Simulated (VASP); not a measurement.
Input of a VASP 6.6.1 run:

INCAR

```
SYSTEM = CuB3
ALGO     = Normal         ! electronic algorithm
EDIFF    = 1E-6           ! SCF threshold, eV
ENCUT    = 600            ! plane-wave cutoff, eV
GGA      = PE             ! functional
GGA_COMPAT= .False.      
ISIF     = 2              ! what is computed and relaxed
ISMEAR   = 0              ! smearing method
LASPH    = .True.         ! aspherical terms in the spheres
LCHARG   = .True.         ! write CHGCAR
LELF     = .True.         ! ELF
LREAL    = .False.        ! projectors in reciprocal space
LVHAR    = .True.       
LWAVE    = .False.        ! write WAVECAR
NBANDS   = 18             ! bands
NELM     = 120            ! most SCF steps
PREC     = Accurate       ! precision mode
SIGMA    = 0.1            ! smearing width, eV
```

The input KPOINTS:

```
k-points
0
Gamma
  6 6 6
  0 0 0
```

POSCAR

```
CuB3
1.0
    3.1449319685      0.0000000000      0.0000000000
    0.0000000000      3.1449319685      0.0000000000
    0.0000000000      0.0000000000      3.1126064573
Cu B
1 3
Direct
    0.0000000000      0.0000000000      0.0000000000
    0.0000000000      0.5000000000      0.5000000000
    0.5000000000      0.0000000000      0.5000000000
    0.5000000000      0.5000000000      0.0000000000
```

Potentials or basis: VASP PAW PBE potentials, release 64 (Cu, B).

Run with:

```console
$ cat potpaw_PBE.64/Cu/POTCAR potpaw_PBE.64/B/POTCAR > POTCAR
$ mpirun -np 1 vasp_std > vasp.out
```

Q: Predict the pressure.

A: -1.5 GPa.

Q: Predict the band gap on the k mesh.

A: Zero (bands 10 and 11 overlap by 3.72 eV).

Stress tensor (GPa, compression positive):
```
-2.50  0.00  0.00
 0.00 -2.50  0.00
 0.00  0.00  0.35
```

Time and hardware: the PBE single point behind this (4 atoms in its input) took 30 s of wall time on one MPI rank of Intel Xeon 8481C. The host was shared with other jobs, which can slow a run.
